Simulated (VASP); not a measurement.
Input of a VASP 6.6.1 run:

File POSCAR:

```
Mg32HS32
1.0
   10.3639610000      0.0000000000      0.0000000000
    0.0000000000     10.3639610000      0.0000000000
    0.0000000000      0.0000000000     10.3639610000
S Mg H
32 32 1
Direct
    0.2509620000      0.0014500000      0.0029180000
    0.2509650000      0.0015700000      0.5004380000
    0.2484130000      0.4993590000      0.0045900000
    0.2484770000      0.4995380000      0.4992840000
    0.7507930000      0.0000820000      0.0027310000
    0.7508030000      0.0000910000      0.5007380000
    0.7481790000      0.4992780000      0.0030000000
    0.7481370000      0.4992550000      0.5006750000
    0.0014090000      0.2510160000      0.0029200000
    0.0015300000      0.2510170000      0.5004320000
    0.0000400000      0.7508390000      0.0027420000
    0.0000490000      0.7508500000      0.5007300000
    0.4993050000      0.2484710000      0.0045830000
    0.4994870000      0.2485320000      0.4993090000
    0.4992230000      0.7482300000      0.0030110000
    0.4992020000      0.7481860000      0.5006760000
    0.0061670000      0.0062230000      0.2518210000
    0.0009360000      0.0009840000      0.7516850000
    0.9965290000      0.5018660000      0.2517910000
    0.9991470000      0.5004430000      0.7517740000
    0.5017900000      0.9965890000      0.2517890000
    0.5003910000      0.9991970000      0.7517740000
    0.4905300000      0.4906260000      0.2514580000
    0.4983440000      0.4984000000      0.7518240000
    0.2523540000      0.2523710000      0.2526230000
    0.2507360000      0.2507910000      0.7518900000
    0.2498800000      0.7548280000      0.2518810000
    0.2497640000      0.7501780000      0.7518250000
    0.7547930000      0.2499420000      0.2518820000
    0.7501350000      0.2498190000      0.7518250000
    0.7485970000      0.7486540000      0.2517780000
    0.7496160000      0.7496670000      0.7517550000
    0.0006360000      0.0006910000      0.0010930000
    0.0007190000      0.0007750000      0.5023500000
    0.9981150000      0.5009780000      0.0004690000
    0.9981550000      0.5009740000      0.5030850000
    0.5009260000      0.9981770000      0.0004640000
    0.5009170000      0.9982090000      0.5030830000
    0.4985890000      0.4986410000      0.0002480000
    0.4986160000      0.4986690000      0.5032250000
    0.2496330000      0.2496680000      0.9951020000
    0.2499620000      0.2500030000      0.5088340000
    0.2496270000      0.7507920000      0.9997500000
    0.2496660000      0.7510380000      0.5039400000
    0.7507440000      0.2496770000      0.9997440000
    0.7509920000      0.2497150000      0.5039490000
    0.7496640000      0.7497150000      0.0009530000
    0.7496900000      0.7497380000      0.5025940000
    0.2551630000      0.9938960000      0.2515830000
    0.2506250000      0.9997260000      0.7517200000
    0.2359790000      0.5210720000      0.2520870000
    0.2485070000      0.5013140000      0.7519010000
    0.7537260000      0.9977780000      0.2517300000
    0.7508090000      0.9993130000      0.7517680000
    0.7481310000      0.5002770000      0.2518340000
    0.7487750000      0.5001810000      0.7518330000
    0.9938560000      0.2552170000      0.2515780000
    0.9996750000      0.2506720000      0.7517180000
    0.9977230000      0.7537920000      0.2517340000
    0.9992620000      0.7508560000      0.7517650000
    0.5210200000      0.2360470000      0.2521080000
    0.5012630000      0.2485590000      0.7519180000
    0.5002180000      0.7482030000      0.2518450000
    0.5001170000      0.7488290000      0.7518420000
    0.3507130000      0.3507690000      0.2502820000
```

INCAR.step1

```
ALGO     = Normal         # electronic algorithm
EDIFF    = 1E-5           # SCF threshold, eV
ENCUT    = 400            # plane-wave cutoff, eV
GGA      = PE             # functional
GGA_COMPAT= F            
ISIF     = 2              # what is computed and relaxed
ISMEAR   = -1             # smearing method
ISYM     = -1           
LASPH    = T              # aspherical terms in the spheres
LREAL    = Auto         
LWAVE    = T              # write WAVECAR
NBANDS   = 166            # bands
NELECT   = 256.0        
NELM     = 120            # most SCF steps
PREC     = Accurate       # precision mode
SIGMA    = 0.05           # smearing width, eV
```

Contents of INCAR.step2:

```
ALGO     = Normal         # electronic algorithm
EDIFF    = 1E-6           # SCF threshold, eV
ENCUT    = 400            # plane-wave cutoff, eV
GGA      = PE             # functional
GGA_COMPAT= F            
HFSCREEN = 0.2079         # screening, 1/A
ISIF     = 2              # what is computed and relaxed
ISMEAR   = -1             # smearing method
ISTART   = 1            
ISYM     = -1           
LASPH    = T              # aspherical terms in the spheres
LCHARG   = T              # write CHGCAR
LELF     = T              # ELF
LHFCALC  = T              # exact exchange
LREAL    = Auto         
LVHAR    = T            
LWAVE    = F              # write WAVECAR
NBANDS   = 166            # bands
NELECT   = 256.0        
NELM     = 120            # most SCF steps
PREC     = Accurate       # precision mode
PRECFOCK = Fast         
SIGMA    = 0.05           # smearing width, eV
```

KPOINTS

```
explicit points
1
Reciprocal
  0.25000000   0.25000000   0.25000000 1
```

Potentials or basis: VASP PAW PBE potentials, release 64 (S, Mg, H).

Run with:

```sh
$ cat potpaw_PBE.64/S/POTCAR potpaw_PBE.64/Mg/POTCAR potpaw_PBE.64/H/POTCAR > POTCAR
$ cp INCAR.step1 INCAR
$ mpirun -np 1 vasp_std > vasp.out
$ cp INCAR.step2 INCAR
$ mpirun -np 1 vasp_std > vasp.out
```

Q: Estimate the largest force.

A: 0.544 eV/Å.

Forces on the atoms (eV/Å):
```
S    0.002  0.006  0.007
S    0.004  0.002 -0.003
S   -0.006 -0.004  0.003
S   -0.004 -0.002 -0.005
S    0.000 -0.001  0.005
S    0.000 -0.001 -0.003
S   -0.001 -0.001  0.001
S    0.000 -0.001 -0.002
S    0.006  0.002  0.007
S    0.002  0.004 -0.003
S   -0.001  0.001  0.004
S   -0.002  0.000 -0.002
S   -0.003 -0.006  0.004
S   -0.001 -0.004 -0.007
S   -0.001 -0.001  0.000
S   -0.001  0.001 -0.002
S    0.008  0.008 -0.004
S   -0.002 -0.001  0.003
S    0.033 -0.007 -0.002
S    0.001 -0.001  0.001
S   -0.005  0.033 -0.002
S    0.000  0.001  0.001
S    0.052  0.049  0.002
S    0.001  0.000  0.002
S    0.346  0.348 -0.014
S    0.000  0.000  0.001
S   -0.001 -0.025 -0.002
S    0.002 -0.004  0.002
S   -0.027 -0.002 -0.002
S   -0.005  0.002  0.002
S    0.004  0.004 -0.001
S   -0.002 -0.002  0.003
Mg   0.000  0.000 -0.005
Mg   0.000 -0.001  0.007
Mg  -0.002  0.001 -0.005
Mg  -0.001  0.001  0.006
Mg   0.001 -0.003 -0.005
Mg   0.001 -0.002  0.006
Mg   0.001  0.001  0.004
Mg   0.001  0.002 -0.003
Mg  -0.002 -0.002 -0.047
Mg  -0.004 -0.004  0.043
Mg   0.000  0.002 -0.005
Mg  -0.001  0.003  0.003
Mg   0.003  0.001 -0.005
Mg   0.003 -0.001  0.003
Mg  -0.001 -0.001  0.003
Mg   0.000  0.000 -0.005
Mg   0.007 -0.065  0.001
Mg  -0.004 -0.001 -0.002
Mg   0.000  0.049  0.002
Mg   0.000  0.000  0.002
Mg   0.001 -0.004  0.002
Mg   0.003  0.001 -0.002
Mg  -0.002  0.005  0.000
Mg  -0.001 -0.001  0.000
Mg  -0.064  0.007  0.002
Mg  -0.001 -0.004 -0.002
Mg  -0.004  0.000  0.002
Mg   0.002  0.004 -0.002
Mg   0.049  0.000  0.001
Mg   0.001  0.000  0.001
Mg   0.005 -0.003 -0.001
Mg  -0.001 -0.001 -0.001
H   -0.385 -0.385  0.009
```

Caveat: the cell carries a net charge on a neutralising background, which shifts energy and pressure; the PAW data sets were made with another functional, which shifts forces and pressure a little.

Cost: the HSE06 single point behind this (65 atoms in its input) needed 19 min on one MPI rank of AMD EPYC 9R45 (Zen 5). The host was shared with other jobs, which can slow a run.
